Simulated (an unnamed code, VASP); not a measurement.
# AlAs: VASP beside the unnamed code

```
Al As
1.0
     0.00000    2.81438    2.81438
     2.81438    0.00000    2.81438
     2.81438    2.81438    0.00000
Al As
1 1
Direct
  0.00000 0.00000 0.00000
  0.25000 0.25000 0.25000
```

Alike in both runs: functional LDA; k mesh 8 × 8 × 8; occupations gaussian, width 0.02 eV; no spin polarisation.

The unnamed code relaxed the structure, and its values are those at the end. VASP's run is a single point on that final structure, the one shown.

```csv
,VASP,unnamed code
version,VASP 6.6.1,unnamed code
potentials or method,"VASP PAW LDA potentials, release 64 (Al, As), cutoff 500 eV","scalar-relativistic, plane waves, PAW"
valence electrons in the cell,8,18
```

The unnamed code gave:

* gap on the k mesh at the Fermi level (eV): 1.32
* least direct gap on the mesh (eV): 1.98
* pressure (GPa): 0.0

Task: Which values does VASP return?

Result: gap on the k mesh at the Fermi level (eV): 1.31; least direct gap on the mesh (eV): 2.02; pressure (GPa): 0.4.

LDA's correlation is that of Perdew and Zunger in VASP and of Perdew and Wang (1992) in the unnamed code. VASP's potentials hold 8 valence electrons a cell and the unnamed code's 18, so a difference there can come from the potentials and not from the codes.

Time and hardware:

- unnamed code: 2.5 s of wall time on 4 threads of an Arm Neoverse V2, started by `dft run input.yaml --threads 4 --pin off --max-ram 10240MiB --backend cpu --events-out ev --progress --plain --runs-dir out`.

Each time is that of a single run on a shared host, so it is rough. The unnamed code's time covers its whole relaxation, of 4 steps. The unnamed code was a development build.
